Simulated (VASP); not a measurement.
# Ba (Pm-3m) in VASP: relaxation of cell and atoms with LDA

Aim: the relaxation of cell and atoms of Ba with LDA.

All numbers are computed with VASP 6.6.1; they aren't measurements. Logs are shortened: lines on timing, memory, paths and dates and some standing lists are left out, and cuts for length are marked.

### 1 The cell of the first run

The structure is cubic, space group Pm-3m (No. 221). The conventional cell has a = 3.918 Å, b = 3.918 Å, c = 3.918 Å, α = 90.00°, β = 90.00°, γ = 90.00°. Within 5.1 Å of Ba (site symmetry m-3m) lie 6 Ba at 3.92 Å.

This isn't the form of Ba at room conditions, which is bcc.

### 2 Relaxation of cell and atoms, LDA

INCAR

```
  PREC = Accurate
  ENCUT = 500
  EDIFF = 1E-7
  ISMEAR = 0
  SIGMA = 0.1
  LREAL = False
  LASPH = True
  NELM = 120
  ALGO = Normal
  ISIF = 3
  LWAVE = False
  LCHARG = False
  IBRION = 2
  NSW = 100
  EDIFFG = -0.005
  GGA_COMPAT = False
  NELMIN = 4
```

KPOINTS

```
Automatic mesh
0
Gamma
  12 12 12
```

POSCAR

```
Ba
1.0
    3.9177175405      0.0000000000      0.0000000000
    0.0000000000      3.9177175405      0.0000000000
    0.0000000000      0.0000000000      3.9177175405
Ba
1
Direct
    0.0000000000      0.0000000000      0.0000000000
```

Potentials or basis: VASP PAW LDA potentials, release 64 (Ba_sv).

Command:

```sh
$ cat potpaw_LDA.64/Ba_sv/POTCAR > POTCAR
$ mpirun -np 1 vasp_std > vasp.out
```

OUTCAR:

```text
PREC = Accurate
   ENCUT = 500
   EDIFF = 1E-7
   ISMEAR = 0
   LREAL = False
   LASPH = True
   NELM = 120
   ISIF = 3
   IBRION = 2
   NSW = 100
   EDIFFG = -0.005
   NELMIN = 4

 ion  position               nearest neighbor table
   1  0.000  0.000  0.000-

  LATTYP: Found a simple cubic cell.
 ALAT       =     3.9177175405

  Lattice vectors:

 A1 = (   3.9177175405,   0.0000000000,   0.0000000000)
 A2 = (   0.0000000000,   3.9177175405,   0.0000000000)
 A3 = (   0.0000000000,   0.0000000000,   3.9177175405)

Analysis of symmetry for initial positions (statically):
=====================================================================
 Subroutine PRICEL returns:
 Original cell was already a primitive cell.

 Routine SETGRP: Setting up the symmetry group for a
 simple cubic supercell.

 Subroutine GETGRP returns: Found 48 space group operations
 (whereof 48 operations were pure point group operations)
 out of a pool of 48 trial point group operations.

The static configuration has the point symmetry O_h .

Analysis of symmetry for dynamics (positions and initial velocities):
=====================================================================
 Subroutine PRICEL returns:
 Original cell was already a primitive cell.

 Routine SETGRP: Setting up the symmetry group for a
 simple cubic supercell.

 Subroutine GETGRP returns: Found 48 space group operations
 (whereof 48 operations were pure point group operations)
 out of a pool of 48 trial point group operations.

The dynamic configuration has the point symmetry O_h .

 Subroutine INISYM returns: Found 48 space group operations
 (whereof 48 operations are pure point group operations),
 and found     1 'primitive' translations

----------------------------------------------------------------------------------------

                                     Primitive cell

  volume of cell :      60.1311

  direct lattice vectors                    reciprocal lattice vectors
     3.917717540  0.000000000  0.000000000     0.255250663  0.000000000  0.000000000
     0.000000000  3.917717540  0.000000000     0.000000000  0.255250663  0.000000000
     0.000000000  0.000000000  3.917717540     0.000000000  0.000000000  0.255250663

  length of vectors
[... 95 lines left out ...]
   ISMEAR =     0;   SIGMA  =   0.10  broadening in eV -4-tet -1-fermi 0-gaus
   EFERMI_NEDOS =   21; number of points for ismear=-14 and -15
   IALGO  =     38    algorithm
   IMIX   =      4    mixing-type and parameters
     AMIX     =   0.40;   BMIX     =  1.00
     AMIX_MAG =   1.60;   BMIX_MAG =  1.00
  volume/ion in A,a.u.               =      60.13       405.78
  Fermi-wavevector in a.u.,A,eV,Ry     =   0.900275  1.701272 11.027448  0.810495
  Thomas-Fermi vector in A             =   2.023212
   LORBIT       =      0    0 simple, 1 ext, 2 COOP (PROOUT), +10 PAW based schemes
   GGA     = CA    functional components
   LHFCALC =     F    Hartree Fock is set to
   AEXX    =    0.0000 exact exchange contribution
   IVDW    =     0    specifies the selected vdW correction
   LEPSILON=     F    determine dielectric tensor
   LRPA    =     F    only Hartree local field effects (RPA)
 conjugate gradient relaxation of ions
 non-spin polarized calculation
 Gauss-broadening in eV      SIGMA  =   0.10
  energy-cutoff  :      500.00
  volume of cell :       60.13
 maximum number of plane-waves:      1568
 NGX is ok and might be reduce to    30

--------------------------------------- Ionic step        1  -------------------------------------------

 number of electron      10.0000001 magnetization

 Free energy of the ion-electron system (eV)
  ---------------------------------------------------
  ext. energy  EPLUGINS =         0.00000000
  ---------------------------------------------------
  free energy    TOTEN  =        -1.93617754 eV

  energy without entropy =       -1.93362992  energy(sigma->0) =       -1.93490373

------------------------ aborting loop because EDIFF is reached ----------------------------------------

  FORCE on cell =-STRESS in cart. coord.  units (eV):
  Direction    XX          YY          ZZ          XY          YZ          ZX
  --------------------------------------------------------------------------------------
  -------------------------------------------------------------------------------------
  Total       -0.3941883     -0.3941883     -0.3941883      0.0000000      0.0000000      0.0000000
  in kB      -10.5030390    -10.5030390    -10.5030390      0.0000000      0.0000000      0.0000000
  external PRESSURE =     -10.5030390 kB  Pullay stress =       0.0000000 kB
[... 127 lines left out ...]
--------------------------------------- Ionic step        5  -------------------------------------------

 number of electron      10.0000001 magnetization

 Free energy of the ion-electron system (eV)
  ---------------------------------------------------
  ext. energy  EPLUGINS =         0.00000000
  ---------------------------------------------------
  free energy    TOTEN  =        -1.96473766 eV

  energy without entropy =       -1.96127791  energy(sigma->0) =       -1.96300778

 E-fermi :   1.9699     XC(G=0):  -8.2304

 val. band max:        1.9264248522   @ k =   0.4167   0.1667   0.1667
 cond. band min:       1.9735492257   @ k =   0.0833   0.0833   0.0000
 fundamental gap:      0.0471243735
 Fermi energy:         1.9698988179

 k-point     1 :       0.0000    0.0000    0.0000
  band No.  band energies     occupation
      1     -26.9076      2.00000
      2     -11.5573      2.00000
      3     -11.5573      2.00000
      4     -11.5573      2.00000
      5      -0.5869      2.00000
      6       1.8412      1.93126
      7       1.8412      1.93126
      8       7.7250      0.00000
      9       7.7250      0.00000
[... 265 lines left out ...]
 k-point    24 :       0.4167    0.3333    0.0000
  band No.  band energies     occupation
      1     -26.7219      2.00000
      2     -12.4996      2.00000
      3     -12.2854      2.00000
      4     -11.3753      2.00000
      5       1.2467      2.00000
      6       2.4401      0.00000
      7       5.0677      0.00000
      8       5.4713      0.00000
      9       5.7068      0.00000

 [... further k-points ...]

------------------------ aborting loop because EDIFF is reached ----------------------------------------

  FORCE on cell =-STRESS in cart. coord.  units (eV):
  Direction    XX          YY          ZZ          XY          YZ          ZX
  --------------------------------------------------------------------------------------
  -------------------------------------------------------------------------------------
  Total       -0.0044408     -0.0044408     -0.0044408      0.0000000      0.0000000     -0.0000000
  in kB       -0.1360879     -0.1360879     -0.1360879      0.0000000      0.0000000     -0.0000000
  external PRESSURE =      -0.1360879 kB  Pullay stress =       0.0000000 kB
[... 16 lines left out ...]
  FREE ENERGIE OF THE ION-ELECTRON SYSTEM (eV)
  ---------------------------------------------------
  free  energy   TOTEN  =        -1.9647376624 eV

  energy  without entropy=       -1.9612779067  energy(sigma->0) =       -1.96300778

 reached required accuracy - stopping structural energy minimisation
```

OSZICAR:

```text
N       E                     dE             d eps       ncg     rms          rms(c)
DAV:   1     0.532139097856E+02    0.53214E+02   -0.43244E+03  1512   0.901E+02
DAV:   2     0.202286962573E+00   -0.53012E+02   -0.52270E+02  1795   0.149E+02
DAV:   3    -0.189026276216E+01   -0.20925E+01   -0.20801E+01  1911   0.332E+01
[... 39 lines left out ...]
DAV:   2    -0.196484971599E+01    0.41884E-03   -0.90468E-04  1531   0.278E-01    0.466E-02
DAV:   3    -0.196473141104E+01    0.11830E-03   -0.66991E-04  2205   0.178E-01    0.151E-02
DAV:   4    -0.196473320196E+01   -0.17909E-05   -0.50474E-06  1580   0.216E-02    0.102E-02
DAV:   5    -0.196473766435E+01   -0.44624E-05   -0.28552E-06  2153   0.999E-03    0.120E-03
DAV:   6    -0.196473766242E+01    0.19262E-08   -0.35676E-08   989   0.148E-03
   5 F= -.19647377E+01 E0= -.19630078E+01  d E =-.285601E-01
```

CONTCAR:

```text
Ba
   1.00000000000000
     3.7392416537721722    0.0000000000000000    0.0000000000000000
     0.0000000000000000    3.7392416537721722    0.0000000000000000
     0.0000000000000000    0.0000000000000000    3.7392416537721722
  Ba
     1
Direct
     0.0000000000000000    0.0000000000000000    0.0000000000000000

  0.00000000E+00  0.00000000E+00  0.00000000E+00
```

Run time: 97 s. Hardware: 1 thread of Intel Xeon (Emerald Rapids), shared host; peak memory 0.19 GiB.

Results:

* Free energy: -1.9647 eV
* Relaxed volume: 52.28 Å³/atom
* Relaxed cell: a = 3.739 Å, b = 3.739 Å, c = 3.739 Å, α = 90.00°, β = 90.00°, γ = 90.00°
* Space group after relaxing (to 0.1 Å): Pm-3m (No. 221)
* Energy gained by relaxing: 28.6 meV/atom
* Ionic steps: 5
* Pressure after relaxing: 0.0 GPa
* Band gap on the k mesh: zero (bands 5 and 6 overlap by 0.39 eV)

The path:
```
step  energy change (eV)  largest force (eV/Å)  pressure (GPa)  volume (Å³)
   1              0.0000                0.0000           -1.05        60.13
   2             -0.0182                0.0000           -0.68        56.77
   3             -0.0284                0.0000           -0.09        52.70
   4             -0.0286                0.0000            0.03        52.13
   5             -0.0286                0.0000           -0.01        52.28
```

Final structure:
```cif
data_structure
_symmetry_space_group_name_H-M 'P 1'
_symmetry_Int_Tables_number 1
_cell_length_a 3.7392
_cell_length_b 3.7392
_cell_length_c 3.7392
_cell_angle_alpha 90.000
_cell_angle_beta 90.000
_cell_angle_gamma 90.000
_cell_volume 52.28
loop_
_atom_site_label
_atom_site_type_symbol
_atom_site_fract_x
_atom_site_fract_y
_atom_site_fract_z
_atom_site_occupancy
Ba1 Ba 0.00000 0.00000 0.00000 1
```

Levels at points of the mesh, in eV from the Fermi level:
| k point | band 1 | band 2 | band 3 | band 4 | band 5 | band 6 | band 7 | band 8 | band 9 |
| --- | --- | --- | --- | --- | --- | --- | --- | --- | --- |
| (0.00, 0.00, 0.00) | -28.88 | -13.53 | -13.53 | -13.53 | -2.56 | -0.13 | -0.13 | 5.76 | 5.76 |
| (0.50, 0.00, 0.00) | -28.77 | -14.67 | -13.42 | -13.42 | -0.57 | 0.54 | 1.34 | 2.96 | 2.96 |
| (0.50, 0.50, 0.00) | -28.66 | -14.49 | -14.49 | -13.31 | -1.26 | 0.82 | 3.56 | 3.56 | 4.22 |
| (0.50, 0.50, 0.50) | -28.55 | -14.33 | -14.33 | -14.33 | -0.18 | -0.18 | -0.18 | 4.24 | 7.83 |

Caveat: spin-orbit coupling is left out, which moves the levels of the heavy elements.

The gap in the log of VASP goes by the Fermi energy; the results here count the filled bands.